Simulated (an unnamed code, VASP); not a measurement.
## Zr3S in VASP and in the unnamed code

INCAR

```
ALGO = Normal ; EDIFF = 1E-6
EDIFFG = -0.01 ; ENCUT = 600
GGA = PE ; IBRION = 2
ISIF = 3 ; ISMEAR = 0
LASPH = True ; LCHARG = False
LREAL = False ; LWAVE = False
NELM = 60 ; NSW = 100
PREC = Accurate ; SIGMA = 0.1
```

KPOINTS

```
k-points
0
Gamma
  12 12 12
```

Contents of POSCAR:

```
Zr3S
1.0
    4.2501367452      0.0000000000      0.0000000000
    0.0000000000      4.2501367452      0.0000000000
    0.0000000000      0.0000000000      4.2501367452
Zr S
3 1
Direct
    0.0000000000      0.5000000000      0.5000000000
    0.5000000000      0.0000000000      0.5000000000
    0.5000000000      0.5000000000      0.0000000000
    0.0000000000      0.0000000000      0.0000000000
```

Input for the unnamed code:

```yaml
crystal:
  lattice:
    - [4.2501367452, 0.0, 0.0]
    - [0.0, 4.2501367452, 0.0]
    - [0.0, 0.0, 4.2501367452]
  atoms:
    - { symbol: Zr, position: [0.0, 0.5, 0.5] }
    - { symbol: Zr, position: [0.5, 0.0, 0.5] }
    - { symbol: Zr, position: [0.5, 0.5, 0.0] }
    - { symbol: S, position: [0.0, 0.0, 0.0] }
basis:
  ecutwfc: 420
kpoints:
  mp_grid: { grid: [12, 12, 12] }
hamiltonian:
  xc: pbe
scf:
  occupations: { method: gaussian, width: 0.1 }
output:
  forces: true
  stress: true
  eigenvalues: true
relax:
  adjacent_minimum: "off"
  f_tol: 0.01
  max_steps: 80
  cell: { stress_tol: 0.05 }
```

Alike in both runs: task relaxation of cell and atoms; functional PBE; k mesh 12 × 12 × 12; occupations gaussian, width 0.1 eV; no spin polarisation.

```csv
,VASP,unnamed code
version,VASP 6.6.1,unnamed code
potentials or method,"VASP PAW PBE potentials, release 64 (Zr_sv, S)","scalar-relativistic, plane waves, PAW"
plane-wave cutoff (eV),600,420
valence electrons in the cell,42,42
```

VASP gave:

```
gap on the k mesh at the Fermi level, each at its own relaxed structure (eV)  : none
relaxed volume (Å³/atom)                                                      : 19.31
relaxed length of the cell vector where the two differ most in proportion (Å) : 4.259
```

Problem. What did the unnamed code give for the same quantities?

Solution. gap on the k mesh at the Fermi level, each at its own relaxed structure (eV): none; relaxed volume (Å³/atom): 19.29; relaxed length of the cell vector where the two differ most in proportion (Å): 4.257.

A gap of «none» marks a metal or a gap that the smearing closes.

Cost of the runs:

- unnamed code: 61 s of wall time on 1 thread of an Intel Xeon Platinum 8259CL (Skylake/Cascade Lake), started by `dft run input.yaml --threads 1 --pin off --max-ram 2560MiB --backend cpu --events-out ev --progress --plain --runs-dir out`.

Each run was timed once on a host shared with other jobs, which can slow it. The unnamed code's time covers its whole relaxation, of 4 steps. The unnamed code was a development build. These times show the scale of the cost.
